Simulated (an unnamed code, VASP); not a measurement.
RePd2 in VASP and in the unnamed code

```
Re Pd
1.0
    -1.64917    1.64917    4.14867
     1.64917   -1.64917    4.14867
     1.64917    1.64917   -4.14867
Re Pd
1 2
Direct
  0.00000 0.00000 0.00000
  0.66683 0.66683 0.00000
  0.33317 0.33317 0.00000
```

Alike in both runs: functional PBE; k mesh 8 × 8 × 8; occupations gaussian, width 0.1 eV; no spin polarisation.

The unnamed code relaxed the structure, and its values are those at the end. VASP's run is a single point on that final structure, the one shown.

```csv
,VASP,unnamed code
version,VASP 6.6.1,unnamed code
potentials or method,"VASP PAW PBE potentials, release 64 (Re, Pd)","scalar-relativistic, plane waves, PAW"
plane-wave cutoff (eV),520,420
valence electrons in the cell,27,51
```

|  | VASP | unnamed code | unnamed code less VASP |
| --- | --- | --- | --- |
| gap on the k mesh at the Fermi level (eV) | none | none | - |
| pressure (GPa) | -0.6 | 0.0 | +0.61 |
| rms of the force components (eV/Å) | 0.018 | 0.012 | -0.0057 |

A gap of «none» marks a metal or a gap that the smearing closes. VASP's potentials hold 27 valence electrons a cell and the unnamed code's 51, so a difference there can come from the potentials and not from the codes.

Spin-orbit coupling is off throughout.

Run times:

|  | VASP | unnamed code |
| --- | --- | --- |
| wall time | not given | 22 s |
| run on | 1 core | 1 thread |
| processor | Intel Xeon Platinum 8259CL (Skylake/Cascade Lake) | Intel Xeon Platinum 8259CL (Skylake/Cascade Lake) |
| launch command | `mpirun -np 1 vasp_std > vasp.out` | `dft run input.yaml --threads 1 --pin off --max-ram 2560MiB --backend cpu --events-out ev --progress --plain --runs-dir out` |

Each run was timed once on a host shared with other jobs, which can slow it. The unnamed code's time covers its whole relaxation, of 5 steps. The unnamed code was a development build.
